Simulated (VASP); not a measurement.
# MgAl15N15 (a cell with a defect) in VASP: a series of runs

MgAl15N15 (a cell with a defect) is run at these levels: PBE; tasks: single point.

All numbers are computed with VASP 6.6.1; they aren't measurements. Logs are shortened: lines on timing, memory, paths and dates and some standing lists are left out, and cuts for length are marked.

## 1. The cell of the first run

The cell holds a defect, 31 atoms: a = 6.260 Å, b = 6.260 Å, c = 10.035 Å, α = 90.00°, β = 90.00°, γ = 120.00°.

## 2. Single point, PBE

INCAR reads:

```
  PREC = Accurate
  ENCUT = 520
  EDIFF = 1E-6
  ISMEAR = -1
  SIGMA = 0.01
  LREAL = Auto
  LASPH = T
  NELM = 120
  ALGO = Normal
  ISIF = 2
  LWAVE = F
  LCHARG = F
  GGA = PE
  NBANDS = 82
  GGA_COMPAT = F
```

KPOINTS reads:

```
regular mesh
0
Gamma
  1 1 1
```

POSCAR reads:

```
MgAl15N15
1.0
    6.2595139102      0.0000000601      0.0000000000
   -3.1297570100      5.4208980298      0.0000000000
    0.0000000000      0.0000000000     10.0348065900
Al Mg N
15 1 15
Direct
    0.3321382477      0.1680918835      0.2309008138
    0.3338809634      0.1663734608      0.7532085433
    0.1655162383      0.3347198212      0.9918324551
    0.3353850280      0.6693034110      0.2472109239
    0.1679041764      0.8289966826      0.4997076747
    0.3347911917      0.6670208984      0.7512048306
    0.1655981595      0.8316390326      0.9978039063
    0.8309096991      0.1648422919      0.2472100909
    0.6712561937      0.3323567429      0.4997219272
    0.8332260053      0.1654530953      0.7512005053
    0.6686063360      0.3346425003      0.9977979205
    0.8323461086      0.6678855028      0.2481869817
    0.6642769814      0.8359571205      0.4976501571
    0.8330726520      0.6671776389      0.7465467863
    0.6669978489      0.8332363238      0.9986040084
    0.1710213257      0.3291657360      0.5005930377
    0.1652546749      0.3349712089      0.1889368776
    0.3351902204      0.1650514282      0.9472297483
    0.1676676473      0.3325800513      0.7155883738
    0.3431055298      0.6852738298      0.4360949247
    0.1645154342      0.8336322696      0.1905346126
    0.3346019818      0.6706336643      0.9442828880
    0.1688469755      0.8353106711      0.6913776046
    0.8148631298      0.1570904294      0.4360859768
    0.6665987993      0.3357202947      0.1905216796
    0.8296086385      0.1656309085      0.9442793923
    0.6649470684      0.3314064091      0.6913784703
    0.8321854847      0.6680587912      0.4425343384
    0.6679560593      0.8322665363      0.1896844920
    0.8342974303      0.6659494885      0.9395898299
    0.6665244616      0.8337265367      0.6915805886
```

Potentials or basis: VASP PAW PBE potentials, release 64 (Al, Mg, N).

Launch:

```console
cat potpaw_PBE.64/Al/POTCAR potpaw_PBE.64/Mg/POTCAR potpaw_PBE.64/N/POTCAR > POTCAR
mpirun -np 1 vasp_gam > vasp.out
```

OUTCAR:

```text
PREC = Accurate
   ENCUT = 520
   EDIFF = 1E-6
   ISMEAR = -1
   LREAL = Auto
   LASPH = T
   NELM = 120
   ISIF = 2
   GGA = PE

 ion  position               nearest neighbor table
   1  0.332  0.168  0.231-  17 1.86  21 1.86  25 1.86   7 2.97  11 2.97   3 3.00   4 3.13   8 3.13
                            12 3.13  12 3.13   8 3.14   4 3.14  16 3.22   5 3.26   9 3.26
   2  0.334  0.166  0.753-  19 1.84  23 1.90  27 1.90  18 1.95   3 3.01  11 3.05   7 3.05  16 3.09
                            10 3.13   6 3.13  14 3.13  14 3.13   6 3.13  10 3.13   9 3.13   5 3.13
   3  0.166  0.335  0.992-  26 1.88  22 1.88  18 1.89  17 1.98   1 3.00   2 3.01  10 3.01   6 3.01
                            11 3.11   7 3.11  15 3.13  15 3.13   4 3.14   8 3.14   7 3.15  11 3.15
   4  0.335  0.669  0.247-  29 1.89  20 1.90  21 1.90  17 1.90  15 3.07  13 3.08   7 3.08   5 3.09
                             8 3.10  12 3.12   1 3.13   1 3.14   3 3.14  16 3.14  12 3.14   8 3.16
   5  0.168  0.829  0.500-  20 1.85  28 1.91  23 1.92  14 3.07  13 3.09   6 3.09   4 3.09   9 3.11
                            12 3.11  16 3.12   2 3.13  16 3.14   9 3.15  13 3.17   1 3.26
   6  0.335  0.667  0.751-  19 1.85  31 1.90  23 1.91  22 1.94   3 3.01   7 3.07  15 3.07   5 3.09
                            13 3.11  16 3.11  14 3.12  10 3.12   2 3.13   2 3.13  10 3.14  14 3.14
   7  0.166  0.832  0.998-  22 1.87  18 1.88  30 1.89  21 1.93   1 2.97   2 3.05   6 3.07   4 3.08
                            12 3.09  14 3.10   3 3.11  11 3.11  15 3.13  15 3.13  11 3.15   3 3.15
   8  0.831  0.165  0.247-  29 1.89  24 1.90  25 1.90  17 1.90  15 3.07  13 3.08  11 3.08   9 3.09
                             4 3.10  12 3.12   1 3.13   1 3.14   3 3.14  16 3.14  12 3.14   4 3.16
   9  0.671  0.332  0.500-  24 1.85  28 1.91  27 1.92  14 3.07  13 3.09  10 3.09   8 3.09   5 3.11
[... 16 lines left out ...]
  18  0.335  0.165  0.947-   7 1.88  11 1.88   3 1.89   2 1.95
  19  0.168  0.333  0.716-   2 1.84  10 1.85   6 1.85  16 2.16
  20  0.343  0.685  0.436-   5 1.85  13 1.85   4 1.90  16 2.04
  21  0.165  0.834  0.191-   1 1.86  12 1.89   4 1.90   7 1.93
  22  0.335  0.671  0.944-   7 1.87   3 1.88  15 1.88   6 1.94
  23  0.169  0.835  0.691-   2 1.90  14 1.90   6 1.91   5 1.92
  24  0.815  0.157  0.436-   9 1.85  13 1.85   8 1.90  16 2.04
  25  0.667  0.336  0.191-   1 1.86  12 1.89   8 1.90  11 1.93
  26  0.830  0.166  0.944-  11 1.87   3 1.88  15 1.88  10 1.94
  27  0.665  0.331  0.691-   2 1.90  14 1.90  10 1.91   9 1.92
  28  0.832  0.668  0.443-  13 1.90   9 1.91   5 1.91  12 1.95
  29  0.668  0.832  0.190-  12 1.88   4 1.89   8 1.89  15 1.92
  30  0.834  0.666  0.940-   7 1.89  11 1.89  15 1.91  14 1.94
  31  0.667  0.834  0.692-  14 1.89  10 1.90   6 1.90  13 1.95

  LATTYP: Found a hexagonal cell.
 ALAT       =     6.2595139102
 C/A-ratio  =     1.6031287308

  Lattice vectors:

 A1 = (   6.2595139102,   0.0000000601,   0.0000000000)
 A2 = (  -3.1297570100,   5.4208980298,   0.0000000000)
 A3 = (   0.0000000000,   0.0000000000,  10.0348065900)

Analysis of symmetry for initial positions (statically):
[... 175 lines left out ...]
   EFERMI_NEDOS =   21; number of points for ismear=-14 and -15
   IALGO  =     38    algorithm
   IMIX   =      4    mixing-type and parameters
     AMIX     =   0.40;   BMIX     =  1.00
     AMIX_MAG =   1.60;   BMIX_MAG =  1.00
  volume/ion in A,a.u.               =      10.98        74.12
  Fermi-wavevector in a.u.,A,eV,Ry     =   1.162754  2.197286 18.395032  1.351997
  Thomas-Fermi vector in A             =   2.299311
   LORBIT       =      0    0 simple, 1 ext, 2 COOP (PROOUT), +10 PAW based schemes
   GGA     = PE    functional components
   LHFCALC =     F    Hartree Fock is set to
   AEXX    =    0.0000 exact exchange contribution
   IVDW    =     0    specifies the selected vdW correction
   LEPSILON=     F    determine dielectric tensor
   LRPA    =     F    only Hartree local field effects (RPA)
 non-spin polarized calculation
  energy-cutoff  :      520.00
  volume of cell :      340.50
 maximum number of plane-waves:      4582
 NGX is ok and might be reduce to    48
   NGX = 23   NGY = 23   NGZ = 37

 number of electron     121.9999993 magnetization

 Free energy of the ion-electron system (eV)
  ---------------------------------------------------
  ext. energy  EPLUGINS =         0.00000000
  ---------------------------------------------------
  free energy    TOTEN  =      -215.55603892 eV

  energy without entropy =     -215.55603892  energy(sigma->0) =     -215.55603892

 E-fermi :   6.0953     XC(G=0): -10.6542

 val. band max:        5.8062629012   @ k =   0.0000   0.0000   0.0000
 cond. band min:       9.5583788629   @ k =   0.0000   0.0000   0.0000
 fundamental gap:      3.7521159617
 Fermi energy:         6.0953173652

 k-point     1 :       0.0000    0.0000    0.0000
  band No.  band energies     occupation
      1      -9.2431      2.00000
      2      -8.4318      2.00000
      3      -8.2266      2.00000
      4      -7.3852      2.00000
      5      -7.3478      2.00000
      6      -7.2919      2.00000
[... 65 lines left out ...]
     72      11.6046      0.00000
     73      11.6392      0.00000
 [bands above 73 left out]

------------------------ aborting loop because EDIFF is reached ----------------------------------------

  FORCE on cell =-STRESS in cart. coord.  units (eV):
  Direction    XX          YY          ZZ          XY          YZ          ZX
  --------------------------------------------------------------------------------------
  -------------------------------------------------------------------------------------
  Total       13.0296715     13.8769747    -12.1741821      0.7307893     -0.2097498      0.3646815
  in kB       61.3088534     65.2956910    -57.2834966      3.4386019     -0.9869413      1.7159453
  external PRESSURE =      23.1070159 kB  Pullay stress =       0.0000000 kB

 VOLUME and BASIS-vectors are now :
 -----------------------------------------------------------------------------
  energy-cutoff  :      520.00
  volume of cell :      340.50
      direct lattice vectors                 reciprocal lattice vectors
     6.259513910  0.000000060  0.000000000     0.159756813  0.092235641  0.000000000
    -3.129757010  5.420898030  0.000000000    -0.000000002  0.184471279  0.000000000
     0.000000000  0.000000000 10.034806590     0.000000000  0.000000000  0.099653141

 POSITION                                       TOTAL-FORCE (eV/Angst)
 -----------------------------------------------------------------------------------
      1.55294      0.91121      2.31705        -0.002844      0.001707      0.003348
      1.56922      0.90189      7.55830         0.003215     -0.002083     -0.001896
     -0.01154      1.81448      9.95285        -0.002919      0.002080      0.001768
      0.00459      3.62823      2.48071        -0.002901     -0.001170      0.006482
     -1.54356      4.49391      5.01447         0.003845     -0.001975      0.004622
      0.00802      3.61585      7.53820         0.000139      0.000752     -0.010588
[... 23 lines left out ...]
      3.13804      3.61004      9.42860         0.000410     -0.000468     -0.001492
      1.56276      4.51955      6.93988        -0.000730     -0.000138      0.006455
 -----------------------------------------------------------------------------------
    total drift:                               -0.004505      0.002641     -0.000679

  FREE ENERGIE OF THE ION-ELECTRON SYSTEM (eV)
  ---------------------------------------------------
  free  energy   TOTEN  =      -215.5560389218 eV

  energy  without entropy=     -215.5560389218  energy(sigma->0) =     -215.55603892
```

OSZICAR:

```text
N       E                     dE             d eps       ncg     rms          rms(c)
DAV:   1     0.844851955751E+03    0.84485E+03   -0.63845E+04   164   0.140E+03
DAV:   2    -0.163413088270E+03   -0.10083E+04   -0.95677E+03   214   0.309E+02
DAV:   3    -0.255112329008E+03   -0.91699E+02   -0.90880E+02   192   0.976E+01
DAV:   4    -0.256941435518E+03   -0.18291E+01   -0.18230E+01   192   0.154E+01
DAV:   5    -0.256972656962E+03   -0.31221E-01   -0.31174E-01   184   0.201E+00    0.351E+01
DAV:   6    -0.215666347160E+03    0.41306E+02   -0.17440E+02   184   0.374E+01    0.121E+01
DAV:   7    -0.215644585334E+03    0.21762E-01   -0.46148E+00   184   0.667E+00    0.842E+00
DAV:   8    -0.215572396935E+03    0.72188E-01   -0.71946E-01   192   0.373E+00    0.124E+00
DAV:   9    -0.215551462317E+03    0.20935E-01   -0.15000E-01   192   0.143E+00    0.826E-01
DAV:  10    -0.215554028876E+03   -0.25666E-02   -0.47837E-02   184   0.762E-01    0.379E-01
DAV:  11    -0.215554994422E+03   -0.96555E-03   -0.57626E-03   184   0.351E-01    0.238E-01
DAV:  12    -0.215555985796E+03   -0.99137E-03   -0.22863E-03   184   0.197E-01    0.481E-02
DAV:  13    -0.215556040307E+03   -0.54511E-04   -0.26541E-04   200   0.585E-02    0.462E-02
DAV:  14    -0.215556037654E+03    0.26532E-05   -0.19111E-05   192   0.178E-02    0.326E-02
DAV:  15    -0.215556037210E+03    0.44354E-06   -0.30928E-05   184   0.209E-02    0.129E-02
DAV:  16    -0.215556038846E+03   -0.16356E-05   -0.12506E-05   184   0.133E-02    0.566E-03
DAV:  17    -0.215556038922E+03   -0.76047E-07   -0.13577E-06    88   0.453E-03
   1 F= -.21555604E+03 E0= -.21555604E+03  d E =-.244779E-12
```

Wall time 79 s (1 thread of Intel Xeon Platinum 8259CL at 2.50GHz (Skylake/Cascade Lake), shared host); peak memory 0.41 GiB.

What came out:

```yaml
Free_energy: -215.5560 eV
Pressure: 2.3 GPa
Largest_force: 0.017 eV/Å
Band_gap_on_the_k_mesh: 3.75 eV
```

Forces on the atoms (eV/Å):
```
Al  -0.003  0.002  0.003
Al   0.003 -0.002 -0.002
Al  -0.003  0.002  0.002
Al  -0.003 -0.001  0.006
Al   0.004 -0.002  0.005
Al   0.000  0.001 -0.011
Al   0.002 -0.005 -0.001
Al   0.000  0.002  0.005
Al   0.003 -0.002  0.003
Al   0.001 -0.001 -0.010
Al   0.005  0.002 -0.001
Al  -0.002  0.001  0.004
Al  -0.002 -0.003 -0.001
Al  -0.003  0.003 -0.010
Al  -0.002  0.001  0.002
Mg  -0.003  0.002  0.010
N   -0.007  0.004  0.000
N   -0.001  0.001 -0.010
N    0.007 -0.004 -0.007
N    0.001  0.004  0.000
N    0.000 -0.009 -0.004
N    0.001  0.001 -0.006
N    0.003  0.003  0.016
N    0.001  0.000  0.001
N    0.008  0.004 -0.004
N   -0.001 -0.001 -0.006
N   -0.002 -0.004  0.017
N   -0.007  0.005  0.001
N    0.002  0.000 -0.006
N    0.000  0.000 -0.001
N   -0.001  0.000  0.006
```

Caveat: the k points lie up to 1.16 Å⁻¹ apart.

## 3. Single point, PBE

INCAR reads:

```
SYSTEM = MgAl15N15
  ALGO = Normal
  EDIFF = 1E-6
  ENCUT = 520
  GGA = PE
  GGA_COMPAT = .FALSE.
  ISIF = 2
  ISMEAR = -1
  LASPH = .TRUE.
  LCHARG = .TRUE.
  LELF = .TRUE.
  LREAL = Auto
  LVHAR = .TRUE.
  LWAVE = .FALSE.
  NBANDS = 82
  NELM = 120
  PREC = Accurate
  SIGMA = 0.01
```

KPOINTS reads:

```
k-points
0
G
  1 1 1
  0 0 0
```

POSCAR reads:

```
MgAl15N15
1.0
    6.2595139100      0.0000000600      0.0000000000
   -3.1297570100      5.4208980300      0.0000000000
    0.0000000000      0.0000000000     10.0348065900
Al Mg N
15 1 15
Direct
    0.3321382127      0.1680918872      0.2309008130
    0.3338809969      0.1663735372      0.7532085379
    0.1655163172      0.3347198158      0.9918324694
    0.3353850355      0.6693034917      0.2472109430
    0.1679040751      0.8289965915      0.4997076879
    0.3347911983      0.6670208441      0.7512048122
    0.1655981397      0.8316389582      0.9978038849
    0.8309097507      0.1648422356      0.2472100461
    0.6712562470      0.3323567331      0.4997219383
    0.8332260019      0.1654530200      0.7512005271
    0.6686063523      0.3346425168      0.9977979057
    0.8323461312      0.6678854555      0.2481869459
    0.6642768939      0.8359570564      0.4976501495
    0.8330726584      0.6671776392      0.7465468251
    0.6669978177      0.8332362894      0.9986040000
    0.1710213992      0.3291657544      0.5005930064
    0.1652546241      0.3349712502      0.1889368752
    0.3351902248      0.1650514315      0.9472297164
    0.1676676526      0.3325801334      0.7155883809
    0.3431055269      0.6852739083      0.4360949024
    0.1645154434      0.8336323548      0.1905346140
    0.3346019512      0.6706337142      0.9442828733
    0.1688470470      0.8353106745      0.6913775505
    0.8148630713      0.1570903836      0.4360859336
    0.6665988291      0.3357201980      0.1905216591
    0.8296085590      0.1656308503      0.9442793855
    0.6649470497      0.3314063371      0.6913784474
    0.8321855292      0.6680588585      0.4425343887
    0.6679560182      0.8322665239      0.1896844730
    0.8342973544      0.6659494294      0.9395898083
    0.6665245537      0.8337266141      0.6915805440
```

Potentials or basis: VASP PAW PBE potentials, release 64 (Al, Mg, N).

Launch:

```console
cat potpaw_PBE.64/Al/POTCAR potpaw_PBE.64/Mg/POTCAR potpaw_PBE.64/N/POTCAR > POTCAR
mpirun -np 1 vasp_gam > vasp.out
```

It took 78 s on 1 thread of Intel Xeon Platinum 8259CL at 2.50GHz (Skylake/Cascade Lake), shared host; peak memory 0.41 GiB.

It converged, with:

| Property | Result |
| --- | --- |
| Free energy | -215.5560 eV |
| Pressure | 2.3 GPa |
| Largest force | 0.017 eV/Å |
| Band gap on the k mesh | 3.75 eV |

Forces on the atoms (eV/Å):
```
Al  -0.003  0.002  0.003
Al   0.003 -0.002 -0.002
Al  -0.003  0.002  0.002
Al  -0.003 -0.001  0.006
Al   0.004 -0.002  0.005
Al   0.000  0.001 -0.011
Al   0.002 -0.005 -0.001
Al   0.000  0.002  0.005
Al   0.003 -0.002  0.003
Al   0.001 -0.001 -0.010
Al   0.005  0.002 -0.001
Al  -0.002  0.001  0.004
Al  -0.002 -0.003 -0.001
Al  -0.003  0.003 -0.010
Al  -0.002  0.001  0.002
Mg  -0.003  0.002  0.010
N   -0.007  0.004  0.000
N   -0.001  0.001 -0.010
N    0.007 -0.004 -0.007
N    0.001  0.004  0.000
N    0.000 -0.009 -0.004
N    0.001  0.001 -0.006
N    0.003  0.003  0.016
N    0.001  0.000  0.001
N    0.008  0.004 -0.004
N   -0.001 -0.001 -0.006
N   -0.002 -0.004  0.017
N   -0.007  0.005  0.001
N    0.002  0.000 -0.006
N    0.000  0.000 -0.001
N   -0.001  0.000  0.006
```

Stress tensor (GPa, compression positive):
```
 6.13  0.34  0.17
 0.34  6.53 -0.10
 0.17 -0.10 -5.73
```

Levels at points of the mesh, in eV from the valence-band top:
```tsv
k point	band 57	band 58	band 59	band 60	band 61	band 62	band 63	band 64	band 65	band 66
(0.00, 0.00, 0.00)	-0.35	-0.34	-0.11	-0.01	0.00	3.75	4.35	4.85	5.08	5.24
```

Caveat: the k points lie up to 1.16 Å⁻¹ apart.

## 4. Single point, PBE

INCAR reads:

```
ALGO = Normal
EDIFF = 1E-6
ENCUT = 520
GGA = PE
GGA_COMPAT = False
ISIF = 2
ISMEAR = -1
LASPH = True
LCHARG = True
LELF = True
LREAL = Auto
LVHAR = True
LWAVE = False
NBANDS = 82
NELM = 120
PREC = Accurate
SIGMA = 0.01
```

KPOINTS reads:

```
k-points
0
Gamma
  1 1 1
```

POSCAR reads:

```
MgAl15N15
1.0
    6.2595139100      0.0000000600      0.0000000000
   -3.1297570100      5.4208980300      0.0000000000
    0.0000000000      0.0000000000     10.0348065900
Al Mg N
15 1 15
Direct
    0.3309851023      0.1675161523      0.2376225170
    0.3504662533      0.1512227263      0.7495882389
    0.1707679834      0.3291532104      1.0015223422
    0.3333588301      0.6800889741      0.2464492940
    0.1591393141      0.8393478286      0.5045038940
    0.3401699159      0.6410808616      0.7432795972
    0.1679711105      0.8272666199      0.9936855196
    0.8180306423      0.1657736312      0.2467148697
    0.6586523205      0.3410294660      0.5060450298
    0.8609112370      0.1621812370      0.7447310452
    0.6723935741      0.3322401472      0.9935764990
    0.8284117094      0.6704800441      0.2466326558
    0.6563939327      0.8437603761      0.4974077931
    0.8403437858      0.6618598855      0.7510668923
    0.6692497061      0.8302950793      0.9966600662
    0.1577213384      0.3405120296      0.4686699198
    0.1618015035      0.3365778106      0.2012423440
    0.3377760556      0.1617818625      0.9428688949
    0.2036196040      0.3054967975      0.6660886725
    0.3375174627      0.7062213601      0.4331790514
    0.1611226926      0.8369664888      0.1856959557
    0.3336935700      0.6556756759      0.9415959257
    0.1722198589      0.8144218846      0.6980019931
    0.7914756076      0.1626038615      0.4338156357
    0.6614074985      0.3380723914      0.1856086595
    0.8441279830      0.1661949633      0.9426030203
    0.6877202175      0.3291310681      0.6999257970
    0.8242477776      0.6754139130      0.4429971779
    0.6635178488      0.8355486370      0.1875924546
    0.8360190518      0.6645828661      0.9413468925
    0.6735027339      0.8300467809      0.6934142614
```

Launch:

```console
cat potpaw_PBE.64/Al/POTCAR potpaw_PBE.64/Mg/POTCAR potpaw_PBE.64/N/POTCAR > POTCAR
mpirun -np 1 vasp_gam > vasp.out
```

Wall time 87 s (1 thread of Intel Xeon Platinum 8259CL at 2.50GHz (Skylake/Cascade Lake), shared host); peak memory 0.41 GiB.

Results (log left out):

* Free energy: -214.3212 eV
* Pressure: 1.6 GPa
* Largest force: 2.918 eV/Å
* Band gap on the k mesh: 3.40 eV

Forces in eV/Å, atoms in the order of the input:
```
Al   0.008  0.000 -0.064
Al  -0.190  0.105 -0.023
Al  -0.002  0.007 -0.090
Al   0.057 -0.096 -0.029
Al   0.202 -0.280 -0.155
Al  -0.006 -0.117 -0.222
Al   0.042 -0.011 -0.016
Al   0.129  0.004 -0.037
Al   0.432 -0.043 -0.227
Al   0.182  0.106 -0.322
Al   0.037 -0.033 -0.018
Al   0.008 -0.004 -0.090
Al   0.104 -0.057  0.032
Al  -0.040  0.018 -0.110
Al  -0.030  0.027 -0.143
Mg   0.426 -0.221  0.490
N    0.053 -0.023 -0.137
N    0.036 -0.019  0.021
N   -1.836  0.844  2.106
N    0.211 -0.220 -0.001
N    0.033 -0.045  0.037
N   -0.024  0.016 -0.130
N   -0.057  0.189 -0.200
N    0.334 -0.067 -0.025
N    0.063 -0.007  0.032
N   -0.014  0.028 -0.175
N   -0.214 -0.056 -0.267
N    0.036 -0.028 -0.044
N    0.009  0.002 -0.072
N    0.031 -0.023 -0.055
N   -0.021  0.003 -0.068
```

Stress tensor (GPa, compression positive):
```
 5.35  0.62  1.69
 0.62  6.24 -0.85
 1.69 -0.85 -6.69
```

Levels at points of the mesh, in eV from the valence-band top:
```tsv
k point	band 57	band 58	band 59	band 60	band 61	band 62	band 63	band 64	band 65	band 66
(0.00, 0.00, 0.00)	-0.45	-0.38	-0.29	-0.04	0.00	3.40	4.11	4.51	4.69	4.87
```

Caveat: the k points lie up to 1.16 Å⁻¹ apart.

[end of part 1 of 2]
